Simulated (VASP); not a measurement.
# Sn2Te (P-3m1) in VASP: single point with PBE

Aim: the single point of Sn2Te with PBE.

Program: VASP 6.6.1. These are calculated values, not measurements. Logs are shortened: lines on timing, memory, paths and dates and some standing lists are left out, and cuts for length are marked.

### 1 The cell of the first run

It takes space group P-3m1 (No. 164, trigonal). The conventional cell has a = 5.312 Å, b = 5.312 Å, c = 9.026 Å, α = 90.00°, β = 90.00°, γ = 120.00°. Sn (site symmetry 3m) has 1 Te at 2.90 Å and 3 Sn at 3.07 Å within 3.8 Å. Within 4.0 Å of Sn (site symmetry 3m) lie 3 Te at 3.07 Å and 1 Sn at 3.08 Å. Te (site symmetry 3m) has 4 Sn at 2.90 to 3.07 Å within 3.8 Å.

### 2 Single point, PBE

INCAR

```
PREC = Accurate
ENCUT = 500
EDIFF = 1E-6
ISMEAR = 0
SIGMA = 0.1
LREAL = F
LASPH = T
NELM = 120
ALGO = Normal
ISIF = 2
LWAVE = F
LCHARG = F
GGA = PE
NBANDS = 43
GGA_COMPAT = F
```

KPOINTS

```
regular mesh
0
Gamma
  6 6 2
```

POSCAR

```
Sn2Te
1.0
    5.3124807598      0.0000000000      0.0000000000
   -2.6562403799      4.6007432951      0.0000000000
    0.0000000000      0.0000000000      9.0260099198
Sn Te
4 2
Direct
    0.6666666667      0.3333333333      0.5116458404
    0.3333333333      0.6666666667      0.4883541596
    0.0000000000      0.0000000000      0.1706928700
    0.0000000000      0.0000000000      0.8293071300
    0.6666666667      0.3333333333      0.8326299786
    0.3333333333      0.6666666667      0.1673700214
```

Potentials or basis: VASP PAW PBE potentials, release 64 (Sn_d, Te).

The run is started by

```console
> cat potpaw_PBE.64/Sn_d/POTCAR potpaw_PBE.64/Te/POTCAR > POTCAR
> mpirun -np 1 vasp_std > vasp.out
```

OUTCAR:

```text
PREC = Accurate
   ENCUT = 500
   EDIFF = 1E-6
   ISMEAR = 0
   LREAL = F
   LASPH = T
   NELM = 120
   ISIF = 2
   GGA = PE

 ion  position               nearest neighbor table
   1  0.667  0.333  0.512-   5 2.90   2 3.07   2 3.07   2 3.07
   2  0.333  0.667  0.488-   6 2.90   1 3.07   1 3.07   1 3.07
   3  0.000  0.000  0.171-   6 3.07   6 3.07   6 3.07   4 3.08
   4  0.000  0.000  0.829-   5 3.07   5 3.07   5 3.07   3 3.08
   5  0.667  0.333  0.833-   1 2.90   4 3.07   4 3.07   4 3.07
   6  0.333  0.667  0.167-   2 2.90   3 3.07   3 3.07   3 3.07

  LATTYP: Found a hexagonal cell.
 ALAT       =     5.3124807598
 C/A-ratio  =     1.6990197853

  Lattice vectors:

 A1 = (   5.3124807598,   0.0000000000,   0.0000000000)
 A2 = (  -2.6562403799,   4.6007432951,   0.0000000000)
 A3 = (   0.0000000000,   0.0000000000,   9.0260099198)

Analysis of symmetry for initial positions (statically):
=====================================================================
 Subroutine PRICEL returns:
 Original cell was already a primitive cell.

 Routine SETGRP: Setting up the symmetry group for a
 hexagonal supercell.

 Subroutine GETGRP returns: Found 12 space group operations
 (whereof 12 operations were pure point group operations)
 out of a pool of 24 trial point group operations.

The static configuration has the point symmetry D_3d.

Analysis of symmetry for dynamics (positions and initial velocities):
=====================================================================
 Subroutine PRICEL returns:
 Original cell was already a primitive cell.

 Routine SETGRP: Setting up the symmetry group for a
 hexagonal supercell.

 Subroutine GETGRP returns: Found 12 space group operations
 (whereof 12 operations were pure point group operations)
 out of a pool of 24 trial point group operations.

The dynamic configuration has the point symmetry D_3d.

 Subroutine INISYM returns: Found 12 space group operations
 (whereof 12 operations are pure point group operations),
 and found     1 'primitive' translations

----------------------------------------------------------------------------------------

                                     Primitive cell

  volume of cell :     220.6080

  direct lattice vectors                    reciprocal lattice vectors
     5.312480760  0.000000000  0.000000000     0.188235976  0.108678091  0.000000000
    -2.656240380  4.600743295  0.000000000     0.000000000  0.217356183  0.000000000
     0.000000000  0.000000000  9.026009920     0.000000000  0.000000000  0.110790926

  length of vectors
     5.312480760  5.312480760  9.026009920     0.217356183  0.217356183  0.110790926

  position of ions in fractional coordinates (direct lattice)
     0.666666667  0.333333333  0.511645840
     0.333333333  0.666666667  0.488354160
     0.000000000  0.000000000  0.170692870
     0.000000000  0.000000000  0.829307130
     0.666666667  0.333333333  0.832629979
     0.333333333  0.666666667  0.167370021

  ion indices of the primitive-cell ions
   primitive index   ion index
                 1           1
                 2           2
                 3           3
                 4           4
                 5           5
                 6           6

----------------------------------------------------------------------------------------

 KPOINTS: regular mesh

Automatic generation of k-mesh.
 Grid dimensions read from file:
 generate k-points for:    6    6    2

 Generating k-lattice:

  Cartesian coordinates                     Fractional coordinates (reciprocal lattice)
     0.031372663  0.018113015  0.000000000     0.166666667 -0.000000000  0.000000000
     0.000000000  0.036226030  0.000000000     0.000000000  0.166666667  0.000000000
     0.000000000  0.000000000  0.055395463     0.000000000  0.000000000  0.500000000

  Length of vectors
     0.036226030  0.036226030  0.055395463

  Shift w.r.t. Gamma in fractional coordinates (k-lattice)
     0.000000000  0.000000000  0.000000000

 Subroutine IBZKPT returns following result:
 ===========================================

 Found     14 irreducible k-points:

 Following reciprocal coordinates:
            Coordinates               Weight
  0.000000  0.000000  0.000000      1.000000
  0.166667 -0.000000  0.000000      6.000000
  0.333333  0.000000  0.000000      6.000000
  0.500000 -0.000000  0.000000      3.000000
  0.166667  0.166667  0.000000      6.000000
  0.333333  0.166667  0.000000     12.000000
  0.333333  0.333333  0.000000      2.000000
  0.000000  0.000000  0.500000      1.000000
  0.166667 -0.000000  0.500000      6.000000
  0.333333  0.000000  0.500000      6.000000
  0.500000 -0.000000  0.500000      3.000000
  0.166667  0.166667  0.500000      6.000000
  0.333333  0.166667  0.500000     12.000000
  0.333333  0.333333  0.500000      2.000000
   k-points           NKPTS =     14   k-points in BZ     NKDIM =     14   number of bands    NBANDS=     43
   number of dos      NEDOS =    301   number of ions     NIONS =      6
   total plane-waves  NPLWV = 112000
   dimension x,y,z NGX =    40 NGY =   40 NGZ =   70
   dimension x,y,z NGXF=    80 NGYF=   80 NGZF=  140
   ions per type =               4   2
   NGX,Y,Z   is equivalent  to a cutoff of  12.52, 12.52, 12.89 a.u.
   NGXF,Y,Z  is equivalent  to a cutoff of  25.03, 25.03, 25.79 a.u.
 SYSTEM =  unknown system
   PREC   = accura    normal or accurate (medium, high low for compatibility)
   ISTART =      0    job   : 0-new  1-cont  2-samecut
   ICHARG =      2    charge: 1-file 2-atom 10-const
   ISPIN  =      1    spin polarized calculation?
   LNONCOLLINEAR =      F non collinear calculations
   LSORBIT =      F    spin-orbit coupling
   LASPH  =      T    aspherical Exc in radial PAW
   ENCUT  =  500.0 eV  36.75 Ry    6.06 a.u.   9.69  9.69 16.46*2*pi/ulx,y,z
   NELM   =    120;   NELMIN=  2; NELMDL= -5     # of ELM steps
   EDIFF  = 0.1E-05   stopping-criterion for ELM
   LREAL  =      F    real-space projection
[... 7 lines left out ...]
   TEBEG  =    0.0;   TEEND  =   0.0 temperature during run
   PSTRESS=    0.0 pullay stress
   NELECT =      68.0000    total number of electrons
   NUPDOWN=      -1.0000    fix difference up-down
   EMIN   =  10.00;   EMAX   =-10.00  energy-range for DOS
   EFERMI =   0.00;   METHOD = LEGACY
   ISMEAR =     0;   SIGMA  =   0.10  broadening in eV -4-tet -1-fermi 0-gaus
   EFERMI_NEDOS =   21; number of points for ismear=-14 and -15
   IALGO  =     38    algorithm
   IMIX   =      4    mixing-type and parameters
     AMIX     =   0.40;   BMIX     =  1.00
     AMIX_MAG =   1.60;   BMIX_MAG =  1.00
  volume/ion in A,a.u.               =      36.77       248.12
  Fermi-wavevector in a.u.,A,eV,Ry     =   1.105870  2.089791 16.639224  1.222948
  Thomas-Fermi vector in A             =   2.242363
   LORBIT       =      0    0 simple, 1 ext, 2 COOP (PROOUT), +10 PAW based schemes
   GGA     = PE    functional components
   LHFCALC =     F    Hartree Fock is set to
   AEXX    =    0.0000 exact exchange contribution
   IVDW    =     0    specifies the selected vdW correction
   LEPSILON=     F    determine dielectric tensor
   LRPA    =     F    only Hartree local field effects (RPA)
 non-spin polarized calculation
 Gauss-broadening in eV      SIGMA  =   0.10
  energy-cutoff  :      500.00
  volume of cell :      220.61
 maximum number of plane-waves:      5637
 NGX is ok and might be reduce to    40

 number of electron      68.0000001 magnetization

 Free energy of the ion-electron system (eV)
  ---------------------------------------------------
  ext. energy  EPLUGINS =         0.00000000
  ---------------------------------------------------
  free energy    TOTEN  =       -21.77462163 eV

  energy without entropy =      -21.76642574  energy(sigma->0) =      -21.77052368

 E-fermi :   4.9914     XC(G=0):  -8.6956

 val. band max:        4.9473933075   @ k =   0.3333   0.3333   0.0000
 cond. band min:       4.9974768636   @ k =   0.0000   0.0000   0.0000
 fundamental gap:      0.0500835561
 Fermi energy:         4.9913811538

 k-point     1 :       0.0000    0.0000    0.0000
  band No.  band energies     occupation
      1     -16.5741      2.00000
      2     -16.5087      2.00000
      3     -16.5087      2.00000
      4     -16.4905      2.00000
      5     -16.4905      2.00000
      6     -16.4738      2.00000
[... 35 lines left out ...]
     42       7.2041      0.00000
     43       8.6122      0.00000

 k-point     2 :       0.1667   -0.0000    0.0000
  band No.  band energies     occupation
      1     -16.5726      2.00000
      2     -16.5141      2.00000
      3     -16.5124      2.00000
      4     -16.5024      2.00000
      5     -16.5021      2.00000
      6     -16.4744      2.00000
[... 35 lines left out ...]
     42       7.8395      0.00000
     43       8.5587      0.00000

 k-point     3 :       0.3333    0.0000    0.0000
  band No.  band energies     occupation
      1     -16.5683      2.00000
      2     -16.5413      2.00000
      3     -16.5294      2.00000
      4     -16.5108      2.00000
      5     -16.4931      2.00000
      6     -16.4755      2.00000
[... 35 lines left out ...]
     42       8.5744      0.00000
     43       8.9011      0.00000

 k-point     4 :       0.5000   -0.0000    0.0000
  band No.  band energies     occupation
      1     -16.5623      2.00000
      2     -16.5564      2.00000
      3     -16.5383      2.00000
      4     -16.5127      2.00000
      5     -16.4857      2.00000
      6     -16.4761      2.00000
[... 403 lines left out ...]
     42       9.0310      0.00000
     43       9.2011      0.00000

 k-point    13 :       0.3333    0.1667    0.5000
  band No.  band energies     occupation
      1     -16.5652      2.00000
      2     -16.5515      2.00000
      3     -16.5429      2.00000
      4     -16.5136      2.00000
      5     -16.4838      2.00000
      6     -16.4745      2.00000
[... 35 lines left out ...]
     42       9.2673      0.00000
     43       9.4661      0.00000

 k-point    14 :       0.3333    0.3333    0.5000
  band No.  band energies     occupation
      1     -16.5644      2.00000
      2     -16.5528      2.00000
      3     -16.5528      2.00000
      4     -16.5150      2.00000
      5     -16.4738      2.00000
      6     -16.4738      2.00000
[... 35 lines left out ...]
     42      10.0745      0.00000
     43      10.0745      0.00000

------------------------ aborting loop because EDIFF is reached ----------------------------------------

  FORCE on cell =-STRESS in cart. coord.  units (eV):
  Direction    XX          YY          ZZ          XY          YZ          ZX
  --------------------------------------------------------------------------------------
  -------------------------------------------------------------------------------------
  Total       -0.3211736     -0.3211736     -0.1139919     -0.0000000      0.0000000      0.0000000
  in kB       -2.3325407     -2.3325407     -0.8278725     -0.0000000      0.0000000      0.0000000
  external PRESSURE =      -1.8309846 kB  Pullay stress =       0.0000000 kB

 VOLUME and BASIS-vectors are now :
 -----------------------------------------------------------------------------
  energy-cutoff  :      500.00
  volume of cell :      220.61
      direct lattice vectors                 reciprocal lattice vectors
     5.312480760  0.000000000  0.000000000     0.188235976  0.108678091  0.000000000
    -2.656240380  4.600743295  0.000000000     0.000000000  0.217356183  0.000000000
     0.000000000  0.000000000  9.026009920     0.000000000  0.000000000  0.110790926

 POSITION                                       TOTAL-FORCE (eV/Angst)
 -----------------------------------------------------------------------------------
      2.65624      1.53358      4.61812        -0.000000      0.000000      0.022208
     -0.00000      3.06716      4.40789         0.000000     -0.000000     -0.022208
      0.00000      0.00000      1.54068        -0.000000      0.000000     -0.113767
      0.00000      0.00000      7.48533        -0.000000     -0.000000      0.113767
      2.65624      1.53358      7.51533         0.000000      0.000000      0.015801
     -0.00000      3.06716      1.51068         0.000000     -0.000000     -0.015801
 -----------------------------------------------------------------------------------
    total drift:                               -0.000000     -0.000000      0.000000

  FREE ENERGIE OF THE ION-ELECTRON SYSTEM (eV)
  ---------------------------------------------------
  free  energy   TOTEN  =       -21.7746216260 eV

  energy  without entropy=      -21.7664257357  energy(sigma->0) =      -21.77052368
```

Wall time 2.4 min (1 thread of Intel Xeon 8481C, shared host); peak memory 0.37 GiB.

Results:

| Quantity | Value |
| --- | --- |
| Free energy | -21.7746 eV |
| Pressure | -0.2 GPa |
| Largest force | 0.114 eV/Å |
| Band gap on the k mesh | zero (bands 34 and 35 overlap by 0.27 eV) |

Forces in eV/Å, atoms in the order of the input:
```
Sn   0.000  0.000  0.022
Sn   0.000  0.000 -0.022
Sn   0.000  0.000 -0.114
Sn   0.000  0.000  0.114
Te   0.000  0.000  0.016
Te   0.000  0.000 -0.016
```

Caveat: semilocal functionals underestimate gaps, and a narrow one can read as zero; spin-orbit coupling is left out, which moves the levels of the heavy elements.

The gap in the log of VASP goes by the Fermi energy; the results here count the filled bands.